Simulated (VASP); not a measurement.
Runs of VASP 6.6.1 on Nb. The structure is that of space group P6_3/mmc (No. 194), or close to it. The cells are those of the table. This isn't the form of Nb at room conditions, which is bcc.

| cell | k mesh | gap on the mesh (eV) | pressure (GPa) | moment (μB) |
| --- | --- | --- | --- | --- |
| a = 2.909, b = 2.909, c = 5.304 Å, angles 90.0, 90.0, 120.0°, 2 atoms | 14 × 14 × 7 | none | -6.3 | 0.00 |
| a = 2.945, b = 2.945, c = 5.371 Å, angles 90.0, 90.0, 120.0°, 2 atoms | 14 × 14 × 7 | none | (a) | 0.00 |
| a = 2.909, b = 2.909, c = 5.304 Å, angles 90.0, 90.0, 120.0°, 2 atoms | 21 × 21 × 10 | none | -6.3 | 0.00 |
| a = 2.751, b = 2.751, c = 5.017 Å, angles 90.0, 90.0, 120.0°, 2 atoms | 21 × 21 × 10 | none | 25.6 | 0.00 |
| a = 2.832, b = 2.832, c = 5.164 Å, angles 90.0, 90.0, 120.0°, 2 atoms | 14 × 14 × 7 | none | (b) | 0.00 |
| a = 2.751, b = 2.751, c = 5.017 Å, angles 90.0, 90.0, 120.0°, 2 atoms | 14 × 14 × 7 | none | 25.5 | 0.00 |
| a = 2.832, b = 2.832, c = 5.164 Å, angles 90.0, 90.0, 120.0°, 2 atoms | 21 × 21 × 10 | none | 6.7 | 0.00 |

Alike in all rows: task single point; level PBE; potentials or basis VASP PAW PBE potentials, release 64 (Nb_sv); spin collinear; cutoff (eV) 520; smearing fermi-dirac 0.05 eV.

**Question.** Fill in the values left out.

**Answer.** (a) -11.1; (b) 6.6.

Caveats: the cell stands under pressure (at least some runs); the cell stands under tension (at least some runs).

A k mesh can miss the band edges, and the runs leave out spin-orbit coupling on Nb.

A gap of «none» marks levels without a gap at the run's occupations.

Run times: 7 timed runs behind this (PBE single point; inputs of 2 atoms) needed 1.9 to 7.8 min of wall time each (median 2.6 min), on one MPI rank of Intel Xeon Platinum 8375C (Ice Lake) or Intel Xeon Platinum 8488C (Sapphire Rapids). Launch command: `mpirun -np 1 vasp_std > vasp.out`. The hosts were shared, so the times are rough.
